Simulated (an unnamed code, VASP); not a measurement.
**SnTeO4: VASP beside the unnamed code**

```
Sn Te O
1.0
     3.96291    0.00000    0.00000
     0.00000    3.96291    0.00000
     0.00000    0.00000    5.69471
Sn Te O
1 1 4
Direct
  0.50000 0.50000 0.50000
  0.00000 0.00000 0.00000
  0.50000 0.00000 0.76315
  0.00000 0.50000 0.23685
  0.50000 0.00000 0.23685
  0.00000 0.50000 0.76315
```

Alike in both runs: task relaxation of cell and atoms; functional PBE; k mesh 4 × 4 × 4; occupations gaussian, width 0.1 eV; no spin polarisation.

|  | VASP | unnamed code |
| --- | --- | --- |
| version | VASP 6.6.1 | unnamed code |
| potentials or method | VASP PAW PBE potentials, release 64 (Sn_d, Te, O) | scalar-relativistic, plane waves, PAW |
| plane-wave cutoff (eV) | 600 | 420 |
| valence electrons in the cell | 44 | 54 |

```tsv
	VASP	unnamed code	unnamed code less VASP
gap on the k mesh at the Fermi level, each at its own relaxed structure (eV)	0.31	0.31	-0.002
relaxed volume (Å³/atom)	12.14	12.18	+0.040
relaxed length of the cell vector where the two differ most in proportion (Å)	3.705	3.709	+0.0043
```

VASP's potentials hold 44 valence electrons a cell and the unnamed code's 54, so a difference there can come from the potentials and not from the codes.

Spin-orbit coupling is off throughout. Noted on VASP's run: the volume moved by over 15 %.

How long it took:

|  | VASP | unnamed code |
| --- | --- | --- |
| wall time | not given | 13 s |
| run on | 1 core | 1 thread |
| processor | Intel Xeon 6975P-C (Granite Rapids) | Intel Xeon 6975P-C (Granite Rapids) |
| launch command | `mpirun -np 1 vasp_std > vasp.out` | `dft run input.yaml --threads 1 --pin off --max-ram 2560MiB --backend cpu --events-out ev --progress --plain --runs-dir out` |

Each run was timed once on a shared host, so it is rough. The unnamed code's time covers its whole relaxation, of 8 steps. The unnamed code was a development build. These times show the scale of the cost.
